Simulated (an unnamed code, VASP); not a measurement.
# CsPbCl3 in VASP and in the unnamed code

```
Pb Cs Cl
1.0
     5.60500    0.00000    0.00000
     0.00000    5.60500    0.00000
     0.00000    0.00000    5.60500
Pb Cs Cl
1 1 3
Direct
  0.49379 0.49867 0.50007
  0.99308 0.00081 0.00093
  0.49719 0.00322 0.50560
  0.99688 0.50060 0.50076
  0.50141 0.50333 0.00266
```

Change from the starting cell: atoms moved at random, drawn with an rms of 0.05 Å.

Alike in both runs: task single point; functional PBEsol; k mesh 5 × 5 × 5; occupations fermi-dirac, width 0.05 eV; no spin polarisation.

|  | VASP | unnamed code |
| --- | --- | --- |
| version | VASP 6.6.1 | unnamed code |
| potentials or method | VASP PAW PBE potentials, release 64 (Pb_d, Cs_sv, Cl), cutoff 520 eV | all-electron LAPW, scalar-relativistic |

The unnamed code gave:

| Quantity | Value |
| --- | --- |
| gap on the k mesh at the Fermi level (eV) | 2.83 |
| least direct gap on the mesh (eV) | 2.83 |
| pressure (GPa) | 0.2 |
| rms of the force components (eV/Å) | 0.029 |

What did VASP give for the same quantities?

gap on the k mesh at the Fermi level (eV): 2.84; least direct gap on the mesh (eV): 2.84; pressure (GPa): 0.1; rms of the force components (eV/Å): 0.029.

VASP's potentials were made for PBE, not for PBEsol. Atom by atom the forces differ by 0.000 eV/Å (rms over components). The unnamed code ran all-electron here, and VASP with PAW potentials.

Spin-orbit coupling is off throughout.

How long it took:

|  | VASP | unnamed code |
| --- | --- | --- |
| wall time | not given | 62 s |
| run on | 1 core | 4 threads |
| processor | Intel Xeon Platinum 8488C (Sapphire Rapids) | Arm Neoverse V2 |
| launch command | `mpirun -np 1 vasp_std > vasp.out` | `dft run input.yaml --threads 4 --pin off --max-ram 12288MiB --backend cpu --events-out ev --progress --plain --runs-dir out` |

Each time is that of a single run on a shared host, so it is rough. A run may also have computed things that aren't shown. The unnamed code was a development build. These times show the scale of the cost.
